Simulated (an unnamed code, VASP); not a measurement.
## One calculation of Te, two programs

```
CELL_PARAMETERS angstrom
3.13077 0.00000 0.00000
0.00000 4.74291 0.00000
0.00000 0.00000 8.98561
ATOMIC_POSITIONS crystal
Te 0.50740 0.01390 0.50395
Te 0.49041 0.98633 0.01165
Te 0.51585 0.46178 0.25932
Te 0.49038 0.53914 0.76575
```

Change from the starting cell: atoms moved at random, drawn with an rms of 0.05 Å.

Alike in both runs: task single point; functional PBE; k mesh 9 × 6 × 3; occupations fermi-dirac, width 0.05 eV; no spin polarisation.

```csv
,VASP,unnamed code
version,VASP 6.6.1,unnamed code
potentials or method,"VASP PAW PBE potentials, release 64 (Te)",unnamed-code PAW
plane-wave cutoff (eV),520,420
valence electrons in the cell,24,64
```

The unnamed code gave:

| Item | Value |
| --- | --- |
| gap on the k mesh at the Fermi level (eV) | none |
| pressure (GPa) | 0.0 |
| traceless stress, the component that is largest in VASP (GPa) | 0.54 |
| rms of the force components (eV/Å) | 0.079 |

Question: Estimate VASP's values.

Answer: gap on the k mesh at the Fermi level (eV): none; pressure (GPa): -0.1; traceless stress, the component that is largest in VASP (GPa): 0.53; rms of the force components (eV/Å): 0.079.

Atom by atom the forces differ by 0.001 eV/Å (rms over components). A gap of «none» marks a metal or a gap that the smearing closes. The functional is the same, so the differences come from potentials, cutoffs and numerics. VASP's potentials hold 24 valence electrons a cell and the unnamed code's 64, so a difference there can come from the potentials and not from the codes.

Spin-orbit coupling is off throughout.

Time and hardware:

- unnamed code: 16 s of wall time on 2 threads of an Arm Neoverse V1, started by `dft run input.yaml --threads 2 --pin off --max-ram 5120MiB --backend cpu --events-out ev --progress --plain --runs-dir out`.

Each run was timed once on a shared host, so it is rough. A run may also have computed things that aren't shown. The unnamed code was a development build. These times show the scale of the cost.
